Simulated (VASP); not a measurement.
# PbS (P-6m2) in VASP: a series of runs

The runs below take PbS through single point, with HF.

All numbers are computed with VASP 6.6.1; they aren't measurements. Logs are shortened: lines on timing, memory, paths and dates and some standing lists are left out, and cuts for length are marked.

### Step 1. The cell of the first run

Symmetry: P-6m2, No. 187, hexagonal system. The conventional cell has a = 4.090 Å, b = 4.090 Å, c = 3.788 Å, α = 90.00°, β = 90.00°, γ = 120.00°. Pb (site symmetry -6m2) has 6 S at 3.03 Å and 8 Pb at 3.79 to 4.09 Å within 4.1 Å. Within 4.1 Å of S (site symmetry -6m2) lie 6 Pb at 3.03 Å and 8 S at 3.79 to 4.09 Å.

### Step 2. Single point, HF

Contents of POSCAR:

```
PbS
1.0
    4.0896976867      0.0000000000      0.0000000000
   -2.0448488433      3.5417820905      0.0000000000
    0.0000000000      0.0000000000      3.7881670000
Pb S
1 1
Direct
    0.0000000000      0.0000000000      0.0000000000
    0.6666666667      0.3333333333      0.5000000000
```

Contents of INCAR.step1:

```
  PREC = Accurate
  ENCUT = 520
  EDIFF = 1E-5
  ISMEAR = -1
  SIGMA = 0.05
  LREAL = F
  LASPH = T
  NELM = 100
  ALGO = Normal
  ISIF = 2
  LWAVE = T
  NBANDS = 17
  GGA = PE
```

Contents of INCAR.step2:

```
  PREC = Accurate
  ENCUT = 520
  EDIFF = 1E-6
  ISMEAR = -1
  SIGMA = 0.05
  LREAL = F
  LASPH = T
  NELM = 100
  ALGO = Normal
  ISIF = 2
  LWAVE = F
  LCHARG = T
  GGA = PE
  LHFCALC = T
  AEXX = 1.0
  ALDAC = 0.0
  AGGAC = 0.0
  PRECFOCK = Normal
  LELF = T
  LVHAR = T
  NBANDS = 17
  ISTART = 1
```

Contents of KPOINTS:

```
Automatic mesh
0
Gamma
  4 4 4
```

Potentials or basis: VASP PAW PBE potentials, release 64 (Pb_d, S).

Launch:

```sh
cat potpaw_PBE.64/Pb_d/POTCAR potpaw_PBE.64/S/POTCAR > POTCAR
cp INCAR.step1 INCAR
mpirun -np 1 vasp_std > vasp.out
cp INCAR.step2 INCAR
mpirun -np 1 vasp_std > vasp.out
```

OUTCAR:

```text
PREC = Accurate
   ENCUT = 520
   EDIFF = 1E-6
   ISMEAR = -1
   LREAL = F
   LASPH = T
   NELM = 100
   ISIF = 2
   GGA = PE
   LHFCALC = T
   AEXX = 1.0
   PRECFOCK = Normal
   ISTART = 1

 ion  position               nearest neighbor table
   1  0.000  0.000  0.000-   2 3.03   2 3.03   2 3.03   2 3.03   2 3.03   2 3.03
   2  0.667  0.333  0.500-   1 3.03   1 3.03   1 3.03   1 3.03   1 3.03   1 3.03

  LATTYP: Found a hexagonal cell.
 ALAT       =     4.0896976867
 C/A-ratio  =     0.9262706660

  Lattice vectors:

 A1 = (   4.0896976867,   0.0000000000,   0.0000000000)
 A2 = (  -2.0448488433,   3.5417820905,   0.0000000000)
 A3 = (   0.0000000000,   0.0000000000,   3.7881670000)

Analysis of symmetry for initial positions (statically):
=====================================================================
 Subroutine PRICEL returns:
 Original cell was already a primitive cell.

 Routine SETGRP: Setting up the symmetry group for a
 hexagonal supercell.

 Subroutine GETGRP returns: Found 12 space group operations
 (whereof 12 operations were pure point group operations)
 out of a pool of 24 trial point group operations.

The static configuration has the point symmetry D_3h.

Analysis of symmetry for dynamics (positions and initial velocities):
=====================================================================
 Subroutine PRICEL returns:
 Original cell was already a primitive cell.

 Routine SETGRP: Setting up the symmetry group for a
 hexagonal supercell.

 Subroutine GETGRP returns: Found 12 space group operations
 (whereof 12 operations were pure point group operations)
 out of a pool of 24 trial point group operations.

The dynamic configuration has the point symmetry D_3h.

 Subroutine INISYM returns: Found 12 space group operations
 (whereof 12 operations are pure point group operations),
 and found     1 'primitive' translations

----------------------------------------------------------------------------------------

                                     Primitive cell

  volume of cell :      54.8709

  direct lattice vectors                    reciprocal lattice vectors
     4.089697687  0.000000000  0.000000000     0.244516851  0.141171870  0.000000000
    -2.044848843  3.541782090  0.000000000     0.000000000  0.282343740  0.000000000
     0.000000000  0.000000000  3.788167000     0.000000000  0.000000000  0.263979914

  length of vectors
     4.089697687  4.089697687  3.788167000     0.282343740  0.282343740  0.263979914

  position of ions in fractional coordinates (direct lattice)
     0.000000000  0.000000000  0.000000000
     0.666666667  0.333333333  0.500000000

  ion indices of the primitive-cell ions
   primitive index   ion index
                 1           1
                 2           2

----------------------------------------------------------------------------------------

 KPOINTS: Automatic mesh

Automatic generation of k-mesh.
 Grid dimensions read from file:
 generate k-points for:    4    4    4

 Generating k-lattice:

  Cartesian coordinates                     Fractional coordinates (reciprocal lattice)
     0.061129213  0.035292967  0.000000000     0.250000000  0.000000000  0.000000000
     0.000000000  0.070585935  0.000000000     0.000000000  0.250000000  0.000000000
     0.000000000  0.000000000  0.065994979     0.000000000  0.000000000  0.250000000

  Length of vectors
     0.070585935  0.070585935  0.065994979

  Shift w.r.t. Gamma in fractional coordinates (k-lattice)
     0.000000000  0.000000000  0.000000000

 Subroutine IBZKPT returns following result:
 ===========================================

 Found     12 irreducible k-points:

 Following reciprocal coordinates:
            Coordinates               Weight
  0.000000  0.000000  0.000000      1.000000
  0.250000  0.000000  0.000000      6.000000
  0.500000  0.000000  0.000000      3.000000
  0.250000  0.250000  0.000000      6.000000
  0.000000  0.000000  0.250000      2.000000
  0.250000  0.000000  0.250000     12.000000
  0.500000  0.000000  0.250000      6.000000
  0.250000  0.250000  0.250000     12.000000
  0.000000  0.000000  0.500000      1.000000
  0.250000  0.000000  0.500000      6.000000
  0.500000  0.000000  0.500000      3.000000
  0.250000  0.250000  0.500000      6.000000
   k-points           NKPTS =     12   k-points in BZ     NKDIM =     64   number of bands    NBANDS=     17
   number of dos      NEDOS =    301   number of ions     NIONS =      2
   total plane-waves  NPLWV =  25200
   dimension x,y,z NGX =    30 NGY =   30 NGZ =   28
   dimension x,y,z NGXF=    60 NGYF=   60 NGZF=   56
   ions per type =               1   1
   NGX,Y,Z   is equivalent  to a cutoff of  12.19, 12.19, 12.29 a.u.
   NGXF,Y,Z  is equivalent  to a cutoff of  24.39, 24.39, 24.58 a.u.
 SYSTEM =  unknown system
   PREC   = accura    normal or accurate (medium, high low for compatibility)
   ISTART =      1    job   : 0-new  1-cont  2-samecut
   ICHARG =      0    charge: 1-file 2-atom 10-const
   ISPIN  =      1    spin polarized calculation?
   LNONCOLLINEAR =      F non collinear calculations
   LSORBIT =      F    spin-orbit coupling
   LASPH  =      T    aspherical Exc in radial PAW
   ENCUT  =  520.0 eV  38.22 Ry    6.18 a.u.   7.60  7.60  7.04*2*pi/ulx,y,z
   NELM   =    100;   NELMIN=  2; NELMDL=  0     # of ELM steps
   EDIFF  = 0.1E-05   stopping-criterion for ELM
   LREAL  =      F    real-space projection
   EDIFFG = 0.1E-04   stopping-criterion for IOM
   NSW    =      0    number of steps for IOM
   IBRION =     -1    ionic relax: 0-MD 1-quasi-New 2-CG
   NFREE  =      0    steps in history (QN), initial steepest desc. (CG)
   ISIF   =      2    stress and relaxation
   ISYM   =      3    0-nonsym 1-usesym 2-fastsym
   POTIM  = 0.5000    time-step for ionic-motion
   TEBEG  =    0.0;   TEEND  =   0.0 temperature during run
   PSTRESS=    0.0 pullay stress
   NELECT =      20.0000    total number of electrons
   NUPDOWN=      -1.0000    fix difference up-down
   EMIN   =  10.00;   EMAX   =-10.00  energy-range for DOS
   EFERMI =   0.00;   METHOD = LEGACY
   ISMEAR =    -1;   SIGMA  =   0.05  broadening in eV -4-tet -1-fermi 0-gaus
   EFERMI_NEDOS =   21; number of points for ismear=-14 and -15
   IALGO  =     38    algorithm
   IMIX   =      1    mixing-type and parameters
     AMIX     =   0.40;   BMIX     =  1.00
     AMIX_MAG =   1.60;   BMIX_MAG =  1.00
  volume/ion in A,a.u.               =      27.44       185.14
  Fermi-wavevector in a.u.,A,eV,Ry     =   1.169421  2.209885 18.606576  1.367545
  Thomas-Fermi vector in A             =   2.305894
   LORBIT       =      0    0 simple, 1 ext, 2 COOP (PROOUT), +10 PAW based schemes
   GGA     = PE    functional components
   LHFCALC =     T    Hartree Fock is set to
   PRECFOCK=normal    Normal, Fast or Accurate (Low or Medium for compatibility)
   ENCUT4O =  -1.0   cutoff for four orbital integrals eV
   NKREDX  =     1    reduce k-point grid by
   NKREDY  =     1    reduce k-point grid by
   NKREDZ  =     1    reduce k-point grid by
   AEXX    =    1.0000 exact exchange contribution
   HFSCREEN=    0.0000 screening length (either q_TF or 0.3 A-1)
   HFSCREENC=   0.0000 screening length for correlation (either q_TF or 0.3 A-1)
   ENCUTFOCK=  -1.0 apply spherical cutoff to Coloumb kernel
   IVDW    =     0    specifies the selected vdW correction
   LEPSILON=     F    determine dielectric tensor
   LRPA    =     F    only Hartree local field effects (RPA)
 non-spin polarized calculation
  energy-cutoff  :      520.00
  volume of cell :       54.87
 maximum number of plane-waves:      1490
  NGX = 24; NGY = 24; NGZ = 24

 number of electron      19.9999998 magnetization

 Free energy of the ion-electron system (eV)
  ---------------------------------------------------
  ext. energy  EPLUGINS =         0.00000000
  ---------------------------------------------------
  free energy    TOTEN  =       -17.45699230 eV

  energy without entropy =      -17.45699230  energy(sigma->0) =      -17.45699230

 E-fermi :   4.8829     XC(G=0):   0.0000

 val. band max:        3.8767755780   @ k =   0.0000   0.0000   0.5000
 cond. band min:       8.9337624298   @ k =   0.2500   0.2500   0.5000
 fundamental gap:      5.0569868518
 Fermi energy:         4.8828587741

 k-point     1 :       0.0000    0.0000    0.0000
  band No.  band energies     occupation
      1     -20.0722      2.00000
      2     -20.0722      2.00000
      3     -20.0710      2.00000
      4     -19.9889      2.00000
      5     -19.9889      2.00000
      6     -15.4255      2.00000
[... 9 lines left out ...]
     16      22.2118      0.00000
     17      22.2244      0.00000

 k-point     2 :       0.2500    0.0000    0.0000
  band No.  band energies     occupation
      1     -20.0929      2.00000
      2     -20.0545      2.00000
      3     -20.0376      2.00000
      4     -20.0108      2.00000
      5     -19.9929      2.00000
      6     -14.8464      2.00000
[... 9 lines left out ...]
     16      21.4716      0.00000
     17      21.7145      0.00000

 k-point     3 :       0.5000    0.0000    0.0000
  band No.  band energies     occupation
      1     -20.1135      2.00000
      2     -20.0382      2.00000
      3     -20.0324      2.00000
      4     -20.0027      2.00000
      5     -19.9969      2.00000
      6     -14.0762      2.00000
[... 9 lines left out ...]
     16      22.0032      0.00000
     17      22.0708      0.00000

 k-point     4 :       0.2500    0.2500    0.0000
  band No.  band energies     occupation
      1     -20.0891      2.00000
      2     -20.0461      2.00000
      3     -20.0264      2.00000
      4     -20.0198      2.00000
      5     -20.0027      2.00000
      6     -14.0952      2.00000
[... 9 lines left out ...]
     16      19.7146      0.00000
     17      22.2620      0.00000
[... 103 lines left out ...]
      1     -20.1071      2.00000
      2     -20.0666      2.00000
      3     -20.0530      2.00000
      4     -20.0247      2.00000
      5     -19.9306      2.00000
      6     -13.6889      2.00000
[... 9 lines left out ...]
     16      20.1966      0.00000
     17      21.8435      0.00000

 k-point    11 :       0.5000    0.0000    0.5000
  band No.  band energies     occupation
      1     -20.1672      2.00000
      2     -20.0798      2.00000
      3     -20.0631      2.00000
      4     -19.9943      2.00000
      5     -19.9086      2.00000
      6     -13.2202      2.00000
[... 9 lines left out ...]
     16      24.2994      0.00000
     17      24.9657      0.00000

 k-point    12 :       0.2500    0.2500    0.5000
  band No.  band energies     occupation
      1     -20.1545      2.00000
      2     -20.0758      2.00000
      3     -20.0570      2.00000
      4     -20.0153      2.00000
      5     -19.9116      2.00000
      6     -13.2259      2.00000
[... 9 lines left out ...]
     16      22.9256      0.00000
     17      24.0003      0.00000

------------------------ aborting loop because EDIFF is reached ----------------------------------------

  FORCE on cell =-STRESS in cart. coord.  units (eV):
  Direction    XX          YY          ZZ          XY          YZ          ZX
  --------------------------------------------------------------------------------------
  -------------------------------------------------------------------------------------
  Total        1.3001059      1.3001059      1.6013011      0.0000000      0.0000000      0.0000000
  in kB       37.9618307     37.9618307     46.7564378      0.0000000      0.0000000      0.0000000
  external PRESSURE =      40.8933664 kB  Pullay stress =       0.0000000 kB

 VOLUME and BASIS-vectors are now :
 -----------------------------------------------------------------------------
  energy-cutoff  :      520.00
  volume of cell :       54.87
      direct lattice vectors                 reciprocal lattice vectors
     4.089697687  0.000000000  0.000000000     0.244516851  0.141171870  0.000000000
    -2.044848843  3.541782090  0.000000000     0.000000000  0.282343740  0.000000000
     0.000000000  0.000000000  3.788167000     0.000000000  0.000000000  0.263979914

 POSITION                                       TOTAL-FORCE (eV/Angst)
 -----------------------------------------------------------------------------------
      0.00000      0.00000      0.00000        -0.000000      0.000000      0.000000
      2.04485      1.18059      1.89408         0.000000     -0.000000      0.000000
 -----------------------------------------------------------------------------------
    total drift:                               -0.000000     -0.000003     -0.000001

  FREE ENERGIE OF THE ION-ELECTRON SYSTEM (eV)
  ---------------------------------------------------
  free  energy   TOTEN  =       -17.4569923005 eV

  energy  without entropy=      -17.4569923005  energy(sigma->0) =      -17.45699230
```

Run time: 17 min. Hardware: 1 thread of AMD EPYC 7R13 (Zen 3), shared host; peak memory 0.16 GiB.

Results:

```
Free energy            : -17.4570 eV
Pressure               : 4.1 GPa
Band gap on the k mesh : 5.06 eV (least direct gap 6.17 eV)
```

Stress tensor (GPa, compression positive):
```
3.80 0.00 0.00
0.00 3.80 0.00
0.00 0.00 4.68
```

Caveat: the k points lie up to 0.44 Å⁻¹ apart; the PAW data sets were made with another functional, which shifts forces and pressure a little; spin-orbit coupling is left out, which moves the levels of the heavy elements. A k mesh can miss the band edges.

### Step 3. Single point, HF

This run uses another cell than the first one, of 29.80 Å³/atom.

Contents of POSCAR:

```
PbS
1.0
    4.2136046104      0.0000000000      0.0000000000
   -2.1068023052      3.6490886341      0.0000000000
    0.0000000000      0.0000000000      3.8759237868
Pb S
1 1
Direct
    0.0000000000      0.0000000000      0.0000000000
    0.6666666667      0.3333333333      0.5000000000
```

Contents of INCAR.step1:

```
SYSTEM = PbS
  ALGO = Normal
  EDIFF = 1E-5
  ENCUT = 520
  GGA = PE
  ISIF = 2
  ISMEAR = -1
  LASPH = .True.
  LCHARG = .False.
  LREAL = .False.
  LWAVE = .True.
  NBANDS = 17
  NELM = 100
  PREC = Accurate
  SIGMA = 0.05
```

Contents of INCAR.step2:

```
SYSTEM = PbS
  AEXX = 1.0
  AGGAC = 0.0
  ALDAC = 0.0
  ALGO = Normal
  EDIFF = 1E-6
  ENCUT = 520
  GGA = PE
  ISIF = 2
  ISMEAR = -1
  ISTART = 1
  LASPH = .True.
  LCHARG = .False.
  LHFCALC = .True.
  LREAL = .False.
  LWAVE = .False.
  NBANDS = 17
  NELM = 100
  PREC = Accurate
  PRECFOCK = Normal
  SIGMA = 0.05
```

Contents of KPOINTS:

```
k-points
0
Gamma
  4 4 4
  0 0 0
```

Potentials or basis: VASP PAW PBE potentials, release 64 (Pb_d, S).

Launch:

```sh
cat potpaw_PBE.64/Pb_d/POTCAR potpaw_PBE.64/S/POTCAR > POTCAR
cp INCAR.step1 INCAR
mpirun -np 1 vasp_std > vasp.out
cp INCAR.step2 INCAR
mpirun -np 1 vasp_std > vasp.out
```

Wall time 16 min (1 thread of AMD EPYC 7R13 (Zen 3), shared host); peak memory 0.16 GiB.

It converged, with:

```
Free energy            : -17.5064 eV
Pressure               : -0.5 GPa
Band gap on the k mesh : 5.61 eV (least direct gap 6.31 eV)
```

Levels at points of the mesh, in eV from the valence-band top:
```tsv
k point	band 6	band 7	band 8	band 9	band 10	band 11	band 12	band 13	band 14	band 15
(0.00, 0.00, 0.00)	-18.26	-8.08	-3.08	-2.58	-2.58	9.31	9.31	11.54	12.85	13.03
(0.50, 0.00, 0.00)	-17.14	-10.85	-3.76	-1.91	-1.80	7.18	9.89	11.56	11.59	17.88
(0.00, 0.00, 0.50)	-17.13	-11.46	-1.85	-1.85	0.00	6.31	9.80	9.80	14.82	14.82
(0.50, 0.00, 0.50)	-16.44	-9.20	-5.42	-5.11	-2.30	7.81	8.34	8.56	14.89	17.48
```

Caveat: the k points lie up to 0.43 Å⁻¹ apart; the PAW data sets were made with another functional, which shifts forces and pressure a little; spin-orbit coupling is left out, which moves the levels of the heavy elements.
